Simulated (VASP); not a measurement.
## Ru: relaxation of cell and atoms with PBEsol

Crystal: Ru.

```
CELL_PARAMETERS angstrom
4.10979 0.00000 0.00000
-2.05490 3.55918 0.00000
0.00000 0.00000 4.67152
ATOMIC_POSITIONS crystal
Ru 0.00000 0.00000 0.25000
Ru 0.00000 0.00000 0.75000
Ru 0.33333 0.66667 0.75000
Ru 0.66667 0.33333 0.25000
```

```yaml
Program: VASP 6.6.1
Task: relaxation of cell and atoms
Functional: PBEsol
Potentials_or_basis: VASP PAW PBE potentials, release 64 (Ru_pv)
Cutoff: 600 eV
k_mesh: 15 × 15 × 10
Occupations: gaussian, width 0.1 eV
Spin: no spin polarisation
Dipole_correction: no
Further_INCAR_settings: ALGO = Fast; EDIFF = 1e-07; IBRION = 2; EDIFFG = -0.01; NSW = 100; ISIF = 3
```

```
Relaxed volume                        : 17.11 Å³/atom
Relaxed cell                          : a = 4.105 Å, b = 4.105 Å, c = 4.689 Å, α = 90.00°, β = 90.00°, γ = 120.00°
Space group after relaxing (to 0.1 Å) : P6_3/mmc (No. 194)
Energy gained by relaxing             : 0.2 meV/atom
Ionic steps                           : 5
Pressure after relaxing               : 0.0 GPa
```

The path:
| step | energy change (eV) | largest force (eV/Å) | pressure (GPa) | volume (Å³) |
| --- | --- | --- | --- | --- |
| 1 | 0.0000 | 0.0000 | 0.22 | 68.33 |
| 2 | -0.0007 | 0.0000 | -0.36 | 68.57 |
| 3 | -0.0008 | 0.0000 | -0.20 | 68.51 |
| 4 | -0.0006 | 0.0000 | 0.42 | 68.34 |
| 5 | -0.0008 | 0.0000 | -0.01 | 68.44 |

Final structure:
```cif
data_structure
_symmetry_space_group_name_H-M 'P 1'
_symmetry_Int_Tables_number 1
_cell_length_a 4.1054
_cell_length_b 4.1054
_cell_length_c 4.6890
_cell_angle_alpha 90.000
_cell_angle_beta 90.000
_cell_angle_gamma 120.000
_cell_volume 68.44
loop_
_atom_site_label
_atom_site_type_symbol
_atom_site_fract_x
_atom_site_fract_y
_atom_site_fract_z
_atom_site_occupancy
Ru1 Ru 0.00000 0.00000 0.25000 1
Ru2 Ru 0.00000 0.00000 0.75000 1
Ru3 Ru 0.33333 0.66667 0.75000 1
Ru4 Ru 0.66667 0.33333 0.25000 1
```

Levels at points of the mesh, in eV from the Fermi level:
| k point | band 24 | band 25 | band 26 | band 27 | band 28 | band 29 | band 30 | band 31 | band 32 | band 33 |
| --- | --- | --- | --- | --- | --- | --- | --- | --- | --- | --- |
| (0.00, 0.00, 0.00) | -1.94 | -1.94 | -1.71 | -1.71 | -0.90 | 0.33 | 0.33 | 0.60 | 0.79 | 0.79 |
| (0.00, 0.00, 0.50) | -2.62 | -1.55 | -1.55 | -1.55 | -1.55 | -0.35 | -0.35 | -0.14 | -0.14 | -0.14 |

Wall time 29 min on 1 thread of Intel(R) Xeon(R) Platinum 8488C (Sapphire Rapids), with other jobs on the host, peak memory 0.47 GiB.

Caveat: the highest band is partly filled, so the run has too few bands; the PAW data sets were made with another functional, which shifts forces and pressure a little.
